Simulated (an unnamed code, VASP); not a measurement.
# One calculation of ReCl, two programs

```
CELL_PARAMETERS angstrom
3.79421 0.00000 0.00000
0.00000 3.79421 0.00000
0.00000 0.00000 4.46800
ATOMIC_POSITIONS crystal
Re 0.00000 0.50000 0.37931
Re 0.50000 0.00000 0.62069
Cl 0.00000 0.00000 0.00000
Cl 0.50000 0.50000 0.00000
```

Alike in both runs: functional PBE; k mesh 12 × 12 × 10; occupations gaussian, width 0.1 eV; no spin polarisation.

The unnamed code relaxed the structure, and its values are those at the end. VASP's run is a single point on that final structure, the one shown.

|  | VASP | unnamed code |
| --- | --- | --- |
| version | VASP 6.6.1 | unnamed code |
| potentials or method | VASP PAW PBE potentials, release 64 (Re, Cl) | scalar-relativistic, plane waves, PAW |
| plane-wave cutoff (eV) | 520 | 420 |
| valence electrons in the cell | 28 | 44 |

The unnamed code gave:

- gap on the k mesh at the Fermi level (eV): none
- pressure (GPa): 0.0
- rms of the force components (eV/Å): 0.001

What did VASP give for the same quantities?

gap on the k mesh at the Fermi level (eV): none; pressure (GPa): 0.1; rms of the force components (eV/Å): 0.028.

A gap of «none» marks a metal or a gap that the smearing closes. With one functional, cell and mesh, what is left measures potentials, basis and numerics. VASP's potentials hold 28 valence electrons a cell and the unnamed code's 44, so a difference there can come from the potentials and not from the codes.

Spin-orbit coupling is off throughout.

How long it took:

- unnamed code: 96 s of wall time on 1 thread of an Arm Neoverse V1, started by `dft run input.yaml --threads 1 --pin off --max-ram 2560MiB --backend cpu --events-out ev --progress --plain --runs-dir out`.

Each time is that of a single run on a shared host, so it is rough. The unnamed code's time covers its whole relaxation, of 6 steps. The unnamed code was a development build. These times show the scale of the cost.
